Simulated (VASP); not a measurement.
Fe: single point with PBE

Crystal: Fe.

```
Fe
1.0
     0.00000    2.43615    2.43615
     2.43615    0.00000    2.43615
     2.43615    2.43615    0.00000
Fe
2
Cartesian
  0.0000 0.0000 0.0000
  1.2181 1.2181 1.2181
```

This isn't the form of Fe at room conditions, which is bcc.

```yaml
Program: VASP 6.6.1
Task: single point
Functional: PBE
Potentials_or_basis: VASP PAW PBE potentials, release 64 (Fe)
Cutoff: 520 eV
k_mesh: 13 × 13 × 13
Occupations: fermi-dirac, width 0.28 eV
Spin: collinear spin, ferromagnetic start
Starting_moments: "[3.0, 3.0] μB"
Dipole_correction: no
Further_INCAR_settings: ALGO = Normal; EDIFF = 1e-07; NBANDS = 19
```

| Item | Value |
| --- | --- |
| Pressure | 1.0 GPa |
| Band gap on the k mesh | zero (filled and empty bands overlap) |
| Net moment | 0.00 μB per cell |
| Valence electrons inside the program's atomic spheres | Fe 7.48 |

Levels at points of the mesh, in eV from the Fermi level:
Spin up:
| k point | band 5 | band 6 | band 7 | band 8 | band 9 | band 10 | band 11 | band 12 |
| --- | --- | --- | --- | --- | --- | --- | --- | --- |
| (0.00, 0.00, 0.00) | -2.47 | -2.47 | -0.42 | -0.42 | -0.42 | 1.21 | 1.21 | 14.26 |
Spin down:
```tsv
k point	band 5	band 6	band 7	band 8	band 9	band 10	band 11	band 12
(0.00, 0.00, 0.00)	-2.47	-2.47	-0.42	-0.42	-0.42	1.21	1.21	14.26
```

Run time: 47 s on 1 thread of Intel(R) Xeon(R) 6975P-C (Granite Rapids) (shared host), peak memory 0.21 GiB.
